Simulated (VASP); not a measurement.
# Mg5SnN2 (I4/mmm) in VASP: single point with PBE

Aim: the single point of Mg5SnN2 with PBE.

Everything below comes from runs of VASP 6.6.1. Logs are shortened: lines on timing, memory, paths and dates and some standing lists are left out, and cuts for length are marked.

## (1) The cell of the first run

It takes space group I4/mmm (No. 139, tetragonal). Conventional cell: a = 4.275 Å, b = 4.275 Å, c = 15.158 Å, α = 90.00°, β = 90.00°, γ = 90.00°. Mg (site symmetry 2mm) has 2 N at 2.14 Å within 2.8 Å. Mg (site symmetry 4/mmm) has 2 N at 2.31 Å and 8 Mg at 3.02 Å and 4 Sn at 3.02 Å within 3.1 Å. Within 4.0 Å of Sn (site symmetry 4/mmm) lie 12 Mg at 3.02 Å and 8 N at 3.80 Å. Within 2.8 Å of N (site symmetry 4mm) lie 5 Mg at 2.14 to 2.31 Å.

## (2) Single point, PBE

Input file INCAR:

```
PREC = Accurate
ENCUT = 600
EDIFF = 1E-6
ISMEAR = 0
SIGMA = 0.15
LREAL = False
LASPH = True
NELM = 120
ALGO = Normal
ISIF = 2
LWAVE = False
LCHARG = True
GGA = PE
LELF = True
LVHAR = True
NBANDS = 27
GGA_COMPAT = False
```

Input file KPOINTS:

```
Automatic mesh
0
Gamma
  4 4 4
```

Input file POSCAR:

```
Mg5SnN2
1.0
   -2.1373326380      2.1373326380      7.5792475227
    2.1373326380     -2.1373326380      7.5792475227
    2.1373326380      2.1373326380     -7.5792475227
Mg Sn N
5 1 2
Direct
    0.6406600175      0.1406600175      0.5000000000
    0.1406600175      0.6406600175      0.5000000000
    0.3593399825      0.8593399825      0.5000000000
    0.8593399825      0.3593399825      0.5000000000
    0.5000000000      0.5000000000      0.0000000000
    0.0000000000      0.0000000000      0.0000000000
    0.6521010457      0.6521010457      0.0000000000
    0.3478989543      0.3478989543      0.0000000000
```

Potentials or basis: VASP PAW PBE potentials, release 64 (Mg, Sn_d, N).

Run with:

```console
> cat potpaw_PBE.64/Mg/POTCAR potpaw_PBE.64/Sn_d/POTCAR potpaw_PBE.64/N/POTCAR > POTCAR
> mpirun -np 1 vasp_std > vasp.out
```

OUTCAR:

```text
PREC = Accurate
   ENCUT = 600
   EDIFF = 1E-6
   ISMEAR = 0
   LREAL = False
   LASPH = True
   NELM = 120
   ISIF = 2
   GGA = PE

 ion  position               nearest neighbor table
   1  0.641  0.141  0.500-   7 2.14   7 2.14   6 3.02   5 3.02   5 3.02   6 3.02   2 3.02   2 3.02
                             2 3.02   2 3.02   4 3.31
   2  0.141  0.641  0.500-   7 2.14   7 2.14   6 3.02   5 3.02   6 3.02   5 3.02   1 3.02   1 3.02
                             1 3.02   1 3.02   3 3.31
   3  0.359  0.859  0.500-   8 2.14   8 2.14   6 3.02   5 3.02   6 3.02   5 3.02   4 3.02   4 3.02
                             4 3.02   4 3.02   2 3.31
   4  0.859  0.359  0.500-   8 2.14   8 2.14   5 3.02   5 3.02   6 3.02   6 3.02   3 3.02   3 3.02
                             3 3.02   3 3.02   1 3.31
   5  0.500  0.500  0.000-   7 2.31   8 2.31   3 3.02   4 3.02   2 3.02   1 3.02   1 3.02   2 3.02
                             3 3.02   4 3.02   6 3.02   6 3.02   6 3.02   6 3.02
   6  0.000  0.000  0.000-   1 3.02   2 3.02   3 3.02   4 3.02   1 3.02   2 3.02   4 3.02   3 3.02
                             5 3.02   5 3.02   5 3.02   5 3.02
   7  0.652  0.652  0.000-   1 2.14   2 2.14   1 2.14   2 2.14   5 2.31
   8  0.348  0.348  0.000-   4 2.14   3 2.14   3 2.14   4 2.14   5 2.31

  LATTYP: Found a body centered tetragonal cell.
 ALAT       =     4.2746652760
 C/A-ratio  =     3.5461244487

  Lattice vectors:

 A1 = (  -2.1373326380,   2.1373326380,   7.5792475227)
 A2 = (   2.1373326380,  -2.1373326380,   7.5792475227)
 A3 = (   2.1373326380,   2.1373326380,  -7.5792475227)

Analysis of symmetry for initial positions (statically):
=====================================================================
 Subroutine PRICEL returns:
 Original cell was already a primitive cell.

 Routine SETGRP: Setting up the symmetry group for a
 body centered tetragonal supercell.

 Subroutine GETGRP returns: Found 16 space group operations
 (whereof 16 operations were pure point group operations)
 out of a pool of 16 trial point group operations.

The static configuration has the point symmetry D_4h.

Analysis of symmetry for dynamics (positions and initial velocities):
=====================================================================
 Subroutine PRICEL returns:
 Original cell was already a primitive cell.

 Routine SETGRP: Setting up the symmetry group for a
 body centered tetragonal supercell.

 Subroutine GETGRP returns: Found 16 space group operations
 (whereof 16 operations were pure point group operations)
 out of a pool of 16 trial point group operations.

The dynamic configuration has the point symmetry D_4h.

 Subroutine INISYM returns: Found 16 space group operations
 (whereof 16 operations are pure point group operations),
 and found     1 'primitive' translations

----------------------------------------------------------------------------------------

                                     Primitive cell

  volume of cell :     138.4938

  direct lattice vectors                    reciprocal lattice vectors
    -2.137332638  2.137332638  7.579247523     0.000000000  0.233936445  0.065969610
     2.137332638 -2.137332638  7.579247523     0.233936445  0.000000000  0.065969610
     2.137332638  2.137332638 -7.579247523     0.233936445  0.233936445  0.000000000

  length of vectors
     8.159741088  8.159741088  8.159741088     0.243060177  0.243060177  0.330836094

  position of ions in fractional coordinates (direct lattice)
     0.640660017  0.140660017  0.500000000
     0.140660017  0.640660017  0.500000000
     0.359339983  0.859339983  0.500000000
     0.859339983  0.359339983  0.500000000
     0.500000000  0.500000000  0.000000000
     0.000000000  0.000000000  0.000000000
     0.652101046  0.652101046  0.000000000
     0.347898954  0.347898954  0.000000000

  ion indices of the primitive-cell ions
   primitive index   ion index
                 1           1
                 2           2
                 3           3
                 4           4
                 5           5
                 6           6
                 7           7
                 8           8

----------------------------------------------------------------------------------------

 KPOINTS: Automatic mesh

Automatic generation of k-mesh.
 Grid dimensions read from file:
 generate k-points for:    4    4    4

 Generating k-lattice:

  Cartesian coordinates                     Fractional coordinates (reciprocal lattice)
     0.000000000  0.058484111  0.016492402     0.250000000 -0.000000000  0.000000000
     0.058484111  0.000000000  0.016492402    -0.000000000  0.250000000  0.000000000
     0.058484111  0.058484111  0.000000000     0.000000000  0.000000000  0.250000000

  Length of vectors
     0.060765044  0.060765044  0.082709023

  Shift w.r.t. Gamma in fractional coordinates (k-lattice)
     0.000000000  0.000000000  0.000000000

 Subroutine IBZKPT returns following result:
 ===========================================

 Found     13 irreducible k-points:

 Following reciprocal coordinates:
            Coordinates               Weight
  0.000000  0.000000  0.000000      1.000000
  0.250000  0.000000  0.000000      8.000000
  0.500000  0.000000  0.000000      4.000000
  0.250000  0.250000  0.000000      8.000000
  0.500000  0.250000 -0.000000     16.000000
 -0.250000  0.250000  0.000000      4.000000
  0.500000  0.500000  0.000000      2.000000
  0.250000  0.250000  0.250000      2.000000
 -0.250000  0.250000  0.250000      4.000000
  0.500000  0.500000  0.250000      4.000000
 -0.250000  0.500000  0.250000      8.000000
 -0.250000 -0.250000  0.250000      2.000000
  0.500000  0.500000  0.500000      1.000000
   k-points           NKPTS =     13   k-points in BZ     NKDIM =     13   number of bands    NBANDS=     27
   number of dos      NEDOS =    301   number of ions     NIONS =      8
   total plane-waves  NPLWV = 343000
   dimension x,y,z NGX =    70 NGY =   70 NGZ =   70
   dimension x,y,z NGXF=   140 NGYF=  140 NGZF=  140
   ions per type =               5   1   2
   NGX,Y,Z   is equivalent  to a cutoff of  14.26, 14.26, 14.26 a.u.
   NGXF,Y,Z  is equivalent  to a cutoff of  28.52, 28.52, 28.52 a.u.
 SYSTEM =  unknown system
   PREC   = accura    normal or accurate (medium, high low for compatibility)
   ISTART =      0    job   : 0-new  1-cont  2-samecut
   ICHARG =      2    charge: 1-file 2-atom 10-const
   ISPIN  =      1    spin polarized calculation?
   LNONCOLLINEAR =      F non collinear calculations
   LSORBIT =      F    spin-orbit coupling
   LASPH  =      T    aspherical Exc in radial PAW
   ENCUT  =  600.0 eV  44.10 Ry    6.64 a.u.  16.30 16.30 16.30*2*pi/ulx,y,z
   NELM   =    120;   NELMIN=  2; NELMDL= -5     # of ELM steps
   EDIFF  = 0.1E-05   stopping-criterion for ELM
   LREAL  =      F    real-space projection
   EDIFFG = 0.1E-04   stopping-criterion for IOM
   NSW    =      0    number of steps for IOM
   IBRION =     -1    ionic relax: 0-MD 1-quasi-New 2-CG
   NFREE  =      0    steps in history (QN), initial steepest desc. (CG)
   ISIF   =      2    stress and relaxation
   ISYM   =      2    0-nonsym 1-usesym 2-fastsym
   POTIM  = 0.5000    time-step for ionic-motion
   TEBEG  =    0.0;   TEEND  =   0.0 temperature during run
   PSTRESS=    0.0 pullay stress
   NELECT =      34.0000    total number of electrons
   NUPDOWN=      -1.0000    fix difference up-down
   EMIN   =  10.00;   EMAX   =-10.00  energy-range for DOS
   EFERMI =   0.00;   METHOD = LEGACY
   ISMEAR =     0;   SIGMA  =   0.15  broadening in eV -4-tet -1-fermi 0-gaus
   EFERMI_NEDOS =   21; number of points for ismear=-14 and -15
   IALGO  =     38    algorithm
   IMIX   =      4    mixing-type and parameters
     AMIX     =   0.40;   BMIX     =  1.00
     AMIX_MAG =   1.60;   BMIX_MAG =  1.00
  volume/ion in A,a.u.               =      17.31       116.83
  Fermi-wavevector in a.u.,A,eV,Ry     =   1.025080  1.937120 14.296848  1.050789
  Thomas-Fermi vector in A             =   2.158901
   LORBIT       =      0    0 simple, 1 ext, 2 COOP (PROOUT), +10 PAW based schemes
   GGA     = PE    functional components
   LHFCALC =     F    Hartree Fock is set to
   AEXX    =    0.0000 exact exchange contribution
   IVDW    =     0    specifies the selected vdW correction
   LEPSILON=     F    determine dielectric tensor
   LRPA    =     F    only Hartree local field effects (RPA)
 non-spin polarized calculation
 Gauss-broadening in eV      SIGMA  =   0.15
  energy-cutoff  :      600.00
  volume of cell :      138.49
 maximum number of plane-waves:      4641
 NGX is ok and might be reduce to    70

 number of electron      34.0000001 magnetization

 Free energy of the ion-electron system (eV)
  ---------------------------------------------------
  ext. energy  EPLUGINS =         0.00000000
  ---------------------------------------------------
  free energy    TOTEN  =       -30.14326081 eV

  energy without entropy =      -30.11557570  energy(sigma->0) =      -30.12941826

 E-fermi :   4.7375     XC(G=0):  -9.3823

 val. band max:        4.6357952718   @ k =   0.5000   0.0000   0.0000
 cond. band min:       4.8978905501   @ k =  -0.2500   0.2500   0.0000
 fundamental gap:      0.2620952783
 Fermi energy:         4.7374958677

 k-point     1 :       0.0000    0.0000    0.0000
  band No.  band energies     occupation
      1     -16.1593      2.00000
      2     -16.1586      2.00000
      3     -16.1586      2.00000
      4     -16.1300      2.00000
      5     -16.1255      2.00000
      6      -9.3577      2.00000
[... 19 lines left out ...]
     26      10.5892      0.00000
     27      10.5892      0.00000

 k-point     2 :       0.2500    0.0000    0.0000
  band No.  band energies     occupation
      1     -16.1617      2.00000
      2     -16.1584      2.00000
      3     -16.1571      2.00000
      4     -16.1278      2.00000
      5     -16.1228      2.00000
      6      -9.2371      2.00000
[... 19 lines left out ...]
     26       9.8998      0.00000
     27      10.1772      0.00000

 k-point     3 :       0.5000    0.0000    0.0000
  band No.  band energies     occupation
      1     -16.1648      2.00000
      2     -16.1581      2.00000
      3     -16.1554      2.00000
      4     -16.1301      2.00000
      5     -16.1149      2.00000
      6      -9.0900      2.00000
[... 19 lines left out ...]
     26      10.0338      0.00000
     27      10.1337      0.00000

 k-point     4 :       0.2500    0.2500    0.0000
  band No.  band energies     occupation
      1     -16.1615      2.00000
      2     -16.1613      2.00000
      3     -16.1542      2.00000
      4     -16.1308      2.00000
      5     -16.1163      2.00000
      6      -9.1233      2.00000
[... 19 lines left out ...]
     26      10.4629      0.00000
     27      10.8560      0.00000
[... 186 lines left out ...]
      4     -16.1278      2.00000
      5     -16.1228      2.00000
      6      -9.1896      2.00000
[... 19 lines left out ...]
     26      10.2779      0.00000
     27      10.6219      0.00000

 k-point    12 :      -0.2500   -0.2500    0.2500
  band No.  band energies     occupation
      1     -16.1593      2.00000
      2     -16.1586      2.00000
      3     -16.1586      2.00000
      4     -16.1300      2.00000
      5     -16.1255      2.00000
      6      -9.3255      2.00000
[... 19 lines left out ...]
     26      10.2237      0.00000
     27      10.2239      0.00000

 k-point    13 :       0.5000    0.5000    0.5000
  band No.  band energies     occupation
      1     -16.1593      2.00000
      2     -16.1586      2.00000
      3     -16.1586      2.00000
      4     -16.1300      2.00000
      5     -16.1255      2.00000
      6      -9.2656      2.00000
[... 19 lines left out ...]
     26      10.0402      0.00000
     27      10.0402      0.00000

------------------------ aborting loop because EDIFF is reached ----------------------------------------

  FORCE on cell =-STRESS in cart. coord.  units (eV):
  Direction    XX          YY          ZZ          XY          YZ          ZX
  --------------------------------------------------------------------------------------
  -------------------------------------------------------------------------------------
  Total       -0.6952220     -0.6952220     -0.4110077      0.0000000     -0.0000000      0.0000000
  in kB       -8.0427349     -8.0427349     -4.7547774      0.0000000     -0.0000000      0.0000000
  external PRESSURE =      -6.9467490 kB  Pullay stress =       0.0000000 kB

 VOLUME and BASIS-vectors are now :
 -----------------------------------------------------------------------------
  energy-cutoff  :      600.00
  volume of cell :      138.49
      direct lattice vectors                 reciprocal lattice vectors
    -2.137332638  2.137332638  7.579247523     0.000000000  0.233936445  0.065969610
     2.137332638 -2.137332638  7.579247523     0.233936445  0.000000000  0.065969610
     2.137332638  2.137332638 -7.579247523     0.233936445  0.233936445  0.000000000

 POSITION                                       TOTAL-FORCE (eV/Angst)
 -----------------------------------------------------------------------------------
      0.00000      2.13733      2.13219        -0.000000     -0.000000     -0.004541
      2.13733      0.00000      2.13219        -0.000000     -0.000000     -0.004541
      2.13733      0.00000      5.44705         0.000000      0.000000      0.004541
      0.00000      2.13733      5.44705         0.000000      0.000000      0.004541
      0.00000      0.00000      7.57925        -0.000000     -0.000000      0.000000
      0.00000      0.00000      0.00000        -0.000000     -0.000000      0.000000
      0.00000      0.00000      9.88487         0.000000      0.000000      0.015785
      0.00000      0.00000      5.27362        -0.000000     -0.000000     -0.015785
 -----------------------------------------------------------------------------------
    total drift:                                0.000000     -0.000000      0.000000

  FREE ENERGIE OF THE ION-ELECTRON SYSTEM (eV)
  ---------------------------------------------------
  free  energy   TOTEN  =       -30.1432608090 eV

  energy  without entropy=      -30.1155757010  energy(sigma->0) =      -30.12941826
```

Wall time 8.9 min (1 thread of Intel Xeon 8481C, shared host); peak memory 0.7 GiB.

Results:

```yaml
Free_energy: -30.1433 eV
Pressure: -0.7 GPa
Largest_force: 0.016 eV/Å
Band_gap_on_the_k_mesh: zero (bands 17 and 18 overlap by 0.05 eV)
```

Forces in eV/Å, atoms in the order of the input:
```
Mg   0.000  0.000 -0.005
Mg   0.000  0.000 -0.005
Mg   0.000  0.000  0.005
Mg   0.000  0.000  0.005
Mg   0.000  0.000  0.000
Sn   0.000  0.000  0.000
N    0.000  0.000  0.016
N    0.000  0.000 -0.016
```

Caveat: the k points lie up to 0.38 Å⁻¹ apart; spin-orbit coupling is left out, which moves the levels of the heavy elements.

The gap in the log of VASP goes by the Fermi energy; the results here count the filled bands.